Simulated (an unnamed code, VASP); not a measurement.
## CuW2: VASP beside the unnamed code

INCAR

```
PREC = Accurate
ENCUT = 600
EDIFF = 1E-6
ISMEAR = 0
SIGMA = 0.1
LREAL = F
LASPH = T
NELM = 100
ALGO = Normal
ISIF = 3
LWAVE = F
LCHARG = F
GGA = PE
IBRION = 2
NSW = 90
EDIFFG = -0.04
```

File KPOINTS:

```
Automatic mesh
0
Gamma
  6 6 4
```

POSCAR

```
CuW2
1.0
    2.9682061721     -1.7132602431      0.0000000000
    2.9682061721      1.7132602431      0.0000000000
   -1.9571141423      0.0000000000      5.5101337625
Cu W
1 2
Direct
    0.0000000000      0.0000000000      0.0000000000
    0.7380000000      0.7380000000      0.2310000000
    0.2620000000      0.2620000000      0.7690000000
```

Input for the unnamed code:

```yaml
crystal:
  lattice:
    - [2.9682061721, -1.7132602431, 0.0]
    - [2.9682061721, 1.7132602431, 0.0]
    - [-1.9571141423, 0.0, 5.5101337625]
  atoms:
    - { symbol: Cu, position: [0.0, 0.0, 0.0] }
    - { symbol: W, position: [0.738, 0.738, 0.231] }
    - { symbol: W, position: [0.262, 0.262, 0.769] }
basis:
  ecutwfc: 420
kpoints:
  mp_grid: { grid: [6, 6, 4] }
hamiltonian:
  xc: pbe
scf:
  occupations: { method: gaussian, width: 0.1 }
  lower_state_search: "off"
output:
  forces: true
  stress: true
  eigenvalues: true
relax:
  adjacent_minimum: "off"
  f_tol: 0.04
  max_steps: 70
  cell: { stress_tol: 0.4 }
```

Alike in both runs: task relaxation of cell and atoms; functional PBE; k mesh 6 × 6 × 4; occupations gaussian, width 0.1 eV; no spin polarisation.

|  | VASP | unnamed code |
| --- | --- | --- |
| version | VASP 6.6.1 | unnamed code |
| potentials or method | VASP PAW PBE potentials, release 64 (Cu, W_sv), cutoff 600 eV | scalar-relativistic, plane waves, PAW |
| valence electrons in the cell | 39 | 47 |

The unnamed code gave:

```
gap on the k mesh at the Fermi level, each at its own relaxed structure (eV) : none
relaxed volume (Å³/atom)                                                     : 16.07
relaxed cell length with the largest relative difference (Å)                 : 3.022
```

Q: Which values does VASP return?

A: gap on the k mesh at the Fermi level, each at its own relaxed structure (eV): none; relaxed volume (Å³/atom): 14.88; relaxed cell length with the largest relative difference (Å): 2.670.

A gap of «none» marks a metal or a gap that the smearing closes. One of these differences is far larger than is usual between the two programs; its cause wasn't traced. VASP's potentials hold 39 valence electrons a cell and the unnamed code's 47, so a difference there can come from the potentials and not from the codes.

Neither program's run includes spin-orbit coupling. Noted on VASP's run: the volume moved by over 15 %.

Time and hardware:

|  | VASP | unnamed code |
| --- | --- | --- |
| wall time | not given | 124 s |
| run on | 1 core | 1 thread |
| processor | Intel Xeon Platinum 8259CL (Skylake/Cascade Lake) | not recorded |
| launch command | `mpirun -np 1 vasp_std > vasp.out` | `dft run input.yaml --threads 1 --pin off --max-ram 2560MiB --backend cpu --events-out ev --progress --plain --runs-dir out` |

Each time is that of a single run on a shared host, so it is rough. The unnamed code's time covers its whole relaxation, of 12 steps. The unnamed code was a development build.
